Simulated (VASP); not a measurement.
**C18Se: single point with PBE**

The system is C18Se, a slab with vacuum.

```
C Se
1.0
     7.39800    0.00000    0.00000
    -3.69900    6.40686    0.00000
     0.00000    0.00000   13.00000
C Se
18 1
Direct
  0.99243 0.99621 0.06980
  0.21475 0.10737 0.07113
  0.99330 0.32992 0.07269
  0.21497 0.44113 0.07169
  0.99330 0.66338 0.07269
  0.21497 0.77384 0.07169
  0.32523 0.99551 0.07298
  0.54621 0.10387 0.07985
  0.32523 0.32971 0.07298
  0.54621 0.44234 0.07985
  0.32585 0.66292 0.07293
  0.54771 0.77385 0.07223
  0.65901 0.99547 0.07343
  0.88126 0.10736 0.07147
  0.65947 0.32973 0.09200
  0.88504 0.44252 0.07871
  0.65901 0.66354 0.07343
  0.88126 0.77390 0.07147
  0.65333 0.32667 0.25588
```

```
Program                : VASP 6.6.1
Task                   : single point
Functional             : PBE
Potentials or basis    : VASP PAW PBE potentials, release 64 (C, Se)
Cutoff                 : 520 eV
k mesh                 : 2 × 2 × 1
Occupations            : fermi-dirac, width 0.05 eV
Spin                   : no spin polarisation
Dipole correction      : no
Further INCAR settings : LREAL = Auto; ALGO = Normal; EDIFF = 1e-07; NBANDS = 54
```

| Item | Value |
| --- | --- |
| Largest force | 0.016 eV/Å |
| Band gap on the k mesh | 0.15 eV |

Forces on the atoms (eV/Å):
```
C   -0.009 -0.005 -0.008
C    0.004  0.002  0.009
C   -0.013  0.010  0.000
C   -0.014  0.003 -0.004
C    0.002 -0.016  0.000
C   -0.004 -0.013 -0.004
C   -0.001  0.007  0.002
C    0.006  0.012 -0.003
C    0.006 -0.005  0.002
C    0.013  0.000 -0.003
C   -0.012 -0.007  0.002
C    0.007  0.004 -0.005
C    0.004  0.005 -0.001
C   -0.004 -0.005  0.000
C    0.001  0.001  0.000
C    0.011  0.007  0.006
C    0.006  0.001 -0.001
C   -0.006 -0.001  0.000
Se   0.002  0.001  0.010
```

Levels at points of the mesh, in eV from the valence-band top:
| k point | band 35 | band 36 | band 37 | band 38 | band 39 | band 40 | band 41 | band 42 | band 43 | band 44 |
| --- | --- | --- | --- | --- | --- | --- | --- | --- | --- | --- |
| (0.00, 0.00, 0.00) | -3.19 | -1.27 | -0.86 | -0.83 | 0.00 | 0.15 | 0.18 | 1.55 | 3.51 | 4.33 |
| (0.50, 0.00, 0.00) | -2.87 | -2.69 | -2.47 | -0.60 | -0.55 | 0.23 | 1.88 | 2.41 | 2.48 | 2.52 |
| (0.00, 0.50, 0.00) | -2.85 | -2.69 | -2.48 | -0.57 | -0.56 | 0.21 | 1.89 | 2.41 | 2.48 | 2.53 |

Run time: 6.4 min on 1 thread of Intel(R) Xeon(R) Platinum 8375C CPU @ 2.90GHz (Ice Lake) (shared host), peak memory 0.61 GiB.

Caveat: the k points lie up to 0.49 Å⁻¹ apart; there is no dipole correction, which matters where the two faces differ.
